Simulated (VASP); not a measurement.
Here is a VASP 6.6.1 calculation.

INCAR

```
ALGO = Normal ; EDIFF = 1E-6
ENCUT = 520 ; GGA = PS
ISIF = 2 ; ISMEAR = 0
LASPH = True ; LCHARG = True
LELF = True ; LREAL = False
LVHAR = True ; LWAVE = False
NBANDS = 16 ; NELM = 80
PREC = Accurate ; SIGMA = 0.02
```

Contents of KPOINTS:

```
k-points
0
Gamma
  8 8 6
```

File POSCAR:

```
BP
1.0
    2.1922977320      2.1922977320      0.0000000000
   -2.2770515103      2.2770515103      0.0000000000
    0.0000000000      0.0000000000      4.5541030206
B P
2 2
Direct
    0.0000000000      0.0000000000      0.0007258427
    0.5000000000      0.5000000000      0.5007258427
    0.5000000000      0.0000000000      0.7492741573
    0.0000000000      0.5000000000      0.2492741573
```

Potentials or basis: VASP PAW PBE potentials, release 64 (B, P).

Run with:

```sh
$ cat potpaw_PBE.64/B/POTCAR potpaw_PBE.64/P/POTCAR > POTCAR
$ mpirun -np 1 vasp_std > vasp.out
```

Question: Predict the pressure.

Answer: 3.0 GPa.

Question: What does it give for the band gap on the k mesh?

Answer: 0.86 eV.

Question: Predict the largest force.

Answer: 0.193 eV/Å.

Forces in eV/Å, atoms in the order of the input:
```
B    0.000  0.000  0.193
B    0.000  0.000  0.193
P    0.000  0.000 -0.193
P    0.000  0.000 -0.193
```

Caveat: the cell differs from its parent crystal (uniaxial strain along a: -3.0 %); the PAW data sets were made with another functional, which shifts forces and pressure a little. A k mesh can miss the band edges.

Time and hardware: the PBEsol single point behind this (4 atoms in its input) needed 17 s on one MPI rank of Intel Xeon 6975P-C (Granite Rapids). The host was shared with other jobs, which can slow a run.
